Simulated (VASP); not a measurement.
# FeCo4 (I4/m) in VASP: relaxation of cell and atoms with PBE

Aim: the relaxation of cell and atoms of FeCo4 with PBE.

Program: VASP 6.6.1. These are calculated values, not measurements. Logs are shortened: lines on timing, memory, paths and dates and some standing lists are left out, and cuts for length are marked.

### 1 The cell of the first run

It takes space group I4/m (No. 87, tetragonal). The conventional cell has a = 5.520 Å, b = 5.520 Å, c = 3.491 Å, α = 90.00°, β = 90.00°, γ = 90.00°. Fe (site symmetry 4/m) has 12 Co at 2.47 Å within 3.3 Å. Co (site symmetry m) has 3 Fe at 2.47 Å and 9 Co at 2.47 Å within 3.3 Å.

### 2 Relaxation of cell and atoms, PBE, collinear spin, ferromagnetic start

Input file INCAR:

```
SYSTEM = FeCo4
ALGO     = Normal         ! electronic algorithm
EDIFF    = 1E-7           ! SCF threshold, eV
EDIFFG   = -0.04          ! ionic threshold
ENCUT    = 600            ! plane-wave cutoff, eV
GGA      = PE             ! functional
GGA_COMPAT= .FALSE.      
IBRION   = 2              ! ionic algorithm
ISIF     = 3              ! what is computed and relaxed
ISMEAR   = 0              ! smearing method
ISPIN    = 2              ! spin polarisation
LASPH    = .TRUE.         ! aspherical terms in the spheres
LCHARG   = .FALSE.        ! write CHGCAR
LMAXMIX  = 4              ! l up to which the mixer works
LORBIT   = 11             ! projections on sites
LREAL    = .FALSE.        ! projectors in reciprocal space
LWAVE    = .FALSE.        ! write WAVECAR
MAGMOM   = 4 3 3 3 3      ! initial moments
NELM     = 200            ! most SCF steps
NELMIN   = 4            
NSW      = 90             ! ionic steps
PREC     = Accurate       ! precision mode
SIGMA    = 0.1            ! smearing width, eV
```

Input file KPOINTS:

```
k-points
0
G
  6 6 6
  0 0 0
```

Input file POSCAR:

```
FeCo4
1.0
   -2.7598642300      2.7598642300      1.7454914000
    2.7598642300     -2.7598642300      1.7454914000
    2.7598642300      2.7598642300     -1.7454914000
Fe Co
1 4
Direct
    0.0000000000      0.0000000000      0.0000000000
    0.8000000000      0.4000000000      0.2000000000
    0.2000000000      0.6000000000      0.8000000000
    0.6000000000      0.8000000000      0.4000000000
    0.4000000000      0.2000000000      0.6000000000
```

Potentials or basis: VASP PAW PBE potentials, release 64 (Fe, Co).

Started as:

```bash
cat potpaw_PBE.64/Fe/POTCAR potpaw_PBE.64/Co/POTCAR > POTCAR
mpirun -np 1 vasp_std > vasp.out
```

OUTCAR:

```text
SYSTEM = FeCo4
   EDIFF = 1E-7
   EDIFFG = -0.04
   ENCUT = 600
   GGA = PE
   IBRION = 2
   ISIF = 3
   ISMEAR = 0
   ISPIN = 2
   LASPH = .TRUE.
   LORBIT = 11
   LREAL = .FALSE.
   NELM = 200
   NELMIN = 4
   NSW = 90
   PREC = Accurate

 ion  position               nearest neighbor table
   1  0.000  0.000  0.000-   5 2.47   4 2.47   3 2.47   2 2.47   4 2.47   4 2.47   5 2.47   2 2.47
                             3 2.47   5 2.47   3 2.47   2 2.47
   2  0.800  0.400  0.200-   4 2.47   3 2.47   1 2.47   5 2.47   5 2.47   1 2.47   4 2.47   3 2.47
                             5 2.47   1 2.47   4 2.47   3 2.47
   3  0.200  0.600  0.800-   5 2.47   2 2.47   4 2.47   1 2.47   1 2.47   4 2.47   5 2.47   2 2.47
                             4 2.47   1 2.47   5 2.47   2 2.47
   4  0.600  0.800  0.400-   2 2.47   1 2.47   3 2.47   5 2.47   5 2.47   5 2.47   3 2.47   1 2.47
                             1 2.47   2 2.47   3 2.47   2 2.47
   5  0.400  0.200  0.600-   3 2.47   1 2.47   2 2.47   4 2.47   4 2.47   4 2.47   1 2.47   2 2.47
                             1 2.47   3 2.47   2 2.47   3 2.47

  LATTYP: Found a body centered tetragonal cell.
 ALAT       =     5.5197284600
 C/A-ratio  =     0.6324555321

  Lattice vectors:

 A1 = (  -2.7598642300,   2.7598642300,   1.7454914000)
 A2 = (   2.7598642300,  -2.7598642300,   1.7454914000)
 A3 = (   2.7598642300,   2.7598642300,  -1.7454914000)

Analysis of symmetry for initial positions (statically):
=====================================================================
 Subroutine PRICEL returns:
 Original cell was already a primitive cell.

 Routine SETGRP: Setting up the symmetry group for a
 body centered tetragonal supercell.

 Subroutine GETGRP returns: Found  8 space group operations
 (whereof  8 operations were pure point group operations)
 out of a pool of 16 trial point group operations.

The static configuration has the point symmetry C_4h.

Analysis of symmetry for dynamics (positions and initial velocities):
=====================================================================
 Subroutine PRICEL returns:
 Original cell was already a primitive cell.

 Routine SETGRP: Setting up the symmetry group for a
 body centered tetragonal supercell.

 Subroutine GETGRP returns: Found  8 space group operations
 (whereof  8 operations were pure point group operations)
 out of a pool of 16 trial point group operations.

The dynamic configuration has the point symmetry C_4h.

Analysis of structural, dynamic, and magnetic symmetry:
=====================================================================
 Subroutine PRICEL returns:
 Original cell was already a primitive cell.

 Routine SETGRP: Setting up the symmetry group for a
 body centered tetragonal supercell.

 Subroutine GETGRP returns: Found  8 space group operations
 (whereof  8 operations were pure point group operations)
 out of a pool of 16 trial point group operations.

The overall configuration has the point symmetry C_4h.

 Subroutine INISYM returns: Found  8 space group operations
 (whereof  8 operations are pure point group operations),
 and found     1 'primitive' translations

----------------------------------------------------------------------------------------

                                     Primitive cell

  volume of cell :      53.1806

  direct lattice vectors                    reciprocal lattice vectors
    -2.759864230  2.759864230  1.745491400     0.000000000  0.181168332  0.286452285
     2.759864230 -2.759864230  1.745491400     0.181168332  0.000000000  0.286452285
     2.759864230  2.759864230 -1.745491400     0.181168332  0.181168332  0.000000000

  length of vectors
     4.275563280  4.275563280  4.275563280     0.338934914  0.338934914  0.256210713

  position of ions in fractional coordinates (direct lattice)
     0.000000000  0.000000000  0.000000000
     0.800000000  0.400000000  0.200000000
     0.200000000  0.600000000  0.800000000
     0.600000000  0.800000000  0.400000000
     0.400000000  0.200000000  0.600000000

  ion indices of the primitive-cell ions
   primitive index   ion index
                 1           1
                 2           2
                 3           3
                 4           4
                 5           5

----------------------------------------------------------------------------------------

 KPOINTS: k-points

Automatic generation of k-mesh.
 Grid dimensions read from file:
 generate k-points for:    6    6    6

 Generating k-lattice:

  Cartesian coordinates                     Fractional coordinates (reciprocal lattice)
     0.000000000  0.030194722  0.047742048     0.166666667  0.000000000  0.000000000
     0.030194722  0.000000000  0.047742048     0.000000000  0.166666667  0.000000000
     0.030194722  0.030194722  0.000000000     0.000000000  0.000000000  0.166666667

  Length of vectors
     0.056489152  0.056489152  0.042701785

  Shift w.r.t. Gamma in fractional coordinates (k-lattice)
     0.000000000  0.000000000  0.000000000

 Subroutine IBZKPT returns following result:
 ===========================================

 Found     36 irreducible k-points:

 Following reciprocal coordinates:
            Coordinates               Weight
  0.000000  0.000000  0.000000      1.000000
  0.166667 -0.000000  0.000000      8.000000
  0.333333  0.000000 -0.000000      8.000000
  0.500000 -0.000000  0.000000      4.000000
  0.166667  0.166667  0.000000      8.000000
  0.333333  0.166667  0.000000      8.000000
[... 16 lines left out ...]
 -0.333333  0.333333 -0.166667      4.000000
 -0.166667  0.333333  0.166667      8.000000
 [... further k-points ...]
   k-points           NKPTS =     36   k-points in BZ     NKDIM =     36   number of bands    NBANDS=     34
   number of dos      NEDOS =    301   number of ions     NIONS =      5
   total plane-waves  NPLWV =  46656
   dimension x,y,z NGX =    36 NGY =   36 NGZ =   36
   dimension x,y,z NGXF=    72 NGYF=   72 NGZF=   72
   ions per type =               1   4
   NGX,Y,Z   is equivalent  to a cutoff of  14.00, 14.00, 14.00 a.u.
   NGXF,Y,Z  is equivalent  to a cutoff of  28.00, 28.00, 28.00 a.u.
 SYSTEM =  FeCo4
   PREC   = accura    normal or accurate (medium, high low for compatibility)
   ISTART =      0    job   : 0-new  1-cont  2-samecut
   ICHARG =      2    charge: 1-file 2-atom 10-const
   ISPIN  =      2    spin polarized calculation?
   LNONCOLLINEAR =      F non collinear calculations
   LSORBIT =      F    spin-orbit coupling
   LASPH  =      T    aspherical Exc in radial PAW
   ENCUT  =  600.0 eV  44.10 Ry    6.64 a.u.   8.54  8.54  8.54*2*pi/ulx,y,z
   NELM   =    200;   NELMIN=  4; NELMDL= -5     # of ELM steps
   EDIFF  = 0.1E-06   stopping-criterion for ELM
   LREAL  =      F    real-space projection
   EDIFFG = -.4E-01   stopping-criterion for IOM
   NSW    =     90    number of steps for IOM
   IBRION =      2    ionic relax: 0-MD 1-quasi-New 2-CG
   NFREE  =      1    steps in history (QN), initial steepest desc. (CG)
   ISIF   =      3    stress and relaxation
   ISYM   =      2    0-nonsym 1-usesym 2-fastsym
   POTIM  = 0.5000    time-step for ionic-motion
   TEBEG  =    0.0;   TEEND  =   0.0 temperature during run
   PSTRESS=    0.0 pullay stress
   NELECT =      44.0000    total number of electrons
   NUPDOWN=      -1.0000    fix difference up-down
   EMIN   =  10.00;   EMAX   =-10.00  energy-range for DOS
   EFERMI =   0.00;   METHOD = LEGACY
   ISMEAR =     0;   SIGMA  =   0.10  broadening in eV -4-tet -1-fermi 0-gaus
   EFERMI_NEDOS =   21; number of points for ismear=-14 and -15
   IALGO  =     38    algorithm
   IMIX   =      4    mixing-type and parameters
     AMIX     =   0.40;   BMIX     =  1.00
     AMIX_MAG =   1.60;   BMIX_MAG =  1.00
  volume/ion in A,a.u.               =      10.64        71.78
  Fermi-wavevector in a.u.,A,eV,Ry     =   1.536885  2.904291 32.137168  2.362015
  Thomas-Fermi vector in A             =   2.643471
   LORBIT       =     11    0 simple, 1 ext, 2 COOP (PROOUT), +10 PAW based schemes
   GGA     = PE    functional components
   LHFCALC =     F    Hartree Fock is set to
   AEXX    =    0.0000 exact exchange contribution
   IVDW    =     0    specifies the selected vdW correction
   LEPSILON=     F    determine dielectric tensor
   LRPA    =     F    only Hartree local field effects (RPA)
 conjugate gradient relaxation of ions
 spin polarized calculation
 Gauss-broadening in eV      SIGMA  =   0.10
  energy-cutoff  :      600.00
  volume of cell :       53.18
 maximum number of plane-waves:      1799
 NGX is ok and might be reduce to    36

--------------------------------------- Ionic step        1  -------------------------------------------

 number of electron      44.0000000 magnetization      16.0000000

 number of electron      43.9999996 magnetization       8.9504033

 Free energy of the ion-electron system (eV)
  ---------------------------------------------------
  ext. energy  EPLUGINS =         0.00000000
  ---------------------------------------------------
  free energy    TOTEN  =       -36.25010566 eV

  energy without entropy =      -36.22418176  energy(sigma->0) =      -36.23714371

------------------------ aborting loop because EDIFF is reached ----------------------------------------

  FORCE on cell =-STRESS in cart. coord.  units (eV):
  Direction    XX          YY          ZZ          XY          YZ          ZX
  --------------------------------------------------------------------------------------
  -------------------------------------------------------------------------------------
  Total        2.8543430      2.8543430      2.9392347     -0.0000003      0.0000000      0.0000000
  in kB       85.9930987     85.9930987     88.5506393     -0.0000086      0.0000000      0.0000000
  external PRESSURE =      86.8456122 kB  Pullay stress =       0.0000000 kB
[... 180 lines left out ...]
  energy  without entropy=      -36.2896244701  energy(sigma->0) =      -36.30252337

--------------------------------------- Ionic step        6  -------------------------------------------

 number of electron      44.0000009 magnetization       9.1169487

 Free energy of the ion-electron system (eV)
  ---------------------------------------------------
  ext. energy  EPLUGINS =         0.00000000
  ---------------------------------------------------
  free energy    TOTEN  =       -36.31669009 eV

  energy without entropy =      -36.29133187  energy(sigma->0) =      -36.30401098

 E-fermi :   9.3197     XC(G=0): -13.2869

 val. band max:        9.3179576174   @ k =   0.5000   0.5000   0.1667
 cond. band min:       9.3283826069   @ k =  -0.1667   0.1667   0.1667
 fundamental gap:      0.0104249895
 Fermi energy:         9.3196552346

 spin component 1

 k-point     1 :       0.0000    0.0000    0.0000
  band No.  band energies     occupation
      1       0.4385      1.00000
      2       5.0455      1.00000
      3       5.0736      1.00000
      4       5.1171      1.00000
      5       5.1171      1.00000
      6       5.5874      1.00000
[... 877 lines left out ...]
     33      19.2991      0.00000
     34      20.5606      0.00000

 [... further k-points ...]

 spin component 2

 k-point     1 :       0.0000    0.0000    0.0000
  band No.  band energies     occupation
      1       0.5072      1.00000
      2       6.3019      1.00000
      3       6.3019      1.00000
      4       6.4200      1.00000
      5       6.5179      1.00000
      6       6.8097      1.00000
[... 877 lines left out ...]
     33      19.8762      0.00000
     34      21.3104      0.00000

 [... further k-points ...]

------------------------ aborting loop because EDIFF is reached ----------------------------------------

  FORCE on cell =-STRESS in cart. coord.  units (eV):
  Direction    XX          YY          ZZ          XY          YZ          ZX
  --------------------------------------------------------------------------------------
  -------------------------------------------------------------------------------------
  Total        0.0372490      0.0372490      0.1298017     -0.0000004      0.0000000      0.0000000
  in kB        1.0798661      1.0798661      3.7630140     -0.0000115      0.0000000      0.0000000
  external PRESSURE =       1.9742487 kB  Pullay stress =       0.0000000 kB
[... 20 lines left out ...]
  FREE ENERGIE OF THE ION-ELECTRON SYSTEM (eV)
  ---------------------------------------------------
  free  energy   TOTEN  =       -36.3166900917 eV

  energy  without entropy=      -36.2913318700  energy(sigma->0) =      -36.30401098

 reached required accuracy - stopping structural energy minimisation

 total charge

# of ion       s       p       d       tot
------------------------------------------
    1        0.480   0.524   6.206   7.211
    2        0.489   0.519   7.256   8.265
    3        0.489   0.519   7.256   8.265
    4        0.489   0.519   7.256   8.265
    5        0.489   0.519   7.256   8.265
--------------------------------------------------
tot          2.438   2.602  35.229  40.269

 magnetization (x)

# of ion       s       p       d       tot
------------------------------------------
    1       -0.005  -0.035   2.627   2.587
    2       -0.016  -0.049   1.712   1.647
    3       -0.016  -0.049   1.712   1.647
    4       -0.016  -0.049   1.712   1.647
    5       -0.016  -0.049   1.712   1.647
--------------------------------------------------
tot         -0.069  -0.231   9.475   9.176
```

Run time: 28 min. Hardware: 1 thread of Oxide Virtual Turin-like, shared host; peak memory 0.29 GiB.

Results:

* Free energy: -36.3167 eV
* Relaxed volume: 11.05 Å³/atom
* Relaxed cell: a = 4.328 Å, b = 4.328 Å, c = 4.328 Å, α = 99.65°, β = 99.65°, γ = 131.67°
* Space group after relaxing (to 0.1 Å): I4/m (No. 87)
* Energy gained by relaxing: 13.3 meV/atom
* Ionic steps: 6
* Pressure after relaxing: 0.2 GPa
* Largest force after relaxing: 0.036 eV/Å
* Net moment: 9.12 μB per cell
* Site moments: Fe +2.59; Co +1.65 μB
* Valence electrons inside the program's atomic spheres: Fe 7.21; Co 8.27

Forces in eV/Å, atoms in the order of the input:
```
Fe   0.000  0.000  0.000
Co   0.027 -0.024  0.000
Co  -0.027  0.024  0.000
Co  -0.024 -0.027  0.000
Co   0.024  0.027  0.000
```

The path:
| step | energy change (eV) | largest force (eV/Å) | pressure (GPa) | volume (Å³) |
| --- | --- | --- | --- | --- |
| 1 | 0.0000 | 0.2679 | 8.68 | 53.18 |
| 2 | -0.0032 | 0.1137 | -7.66 | 57.74 |
| 3 | -0.0609 | 0.1781 | -0.38 | 55.41 |
| 4 | -0.0609 | 0.1796 | -0.23 | 55.36 |
| 5 | -0.0653 | 0.0875 | -0.02 | 55.31 |
| 6 | -0.0666 | 0.0358 | 0.20 | 55.27 |

Final structure:
```
Fe Co
1.0
    -2.79237    2.79237    1.77194
     2.79237   -2.79237    1.77194
     2.79237    2.79237   -1.77194
Fe Co
1 4
Cartesian
  2.7924 2.7924 -1.7719
  -0.5445 1.6915 1.7719
  3.3369 1.1009 0.0000
  1.6915 0.5445 1.7719
  1.1009 2.2479 0.0000
```
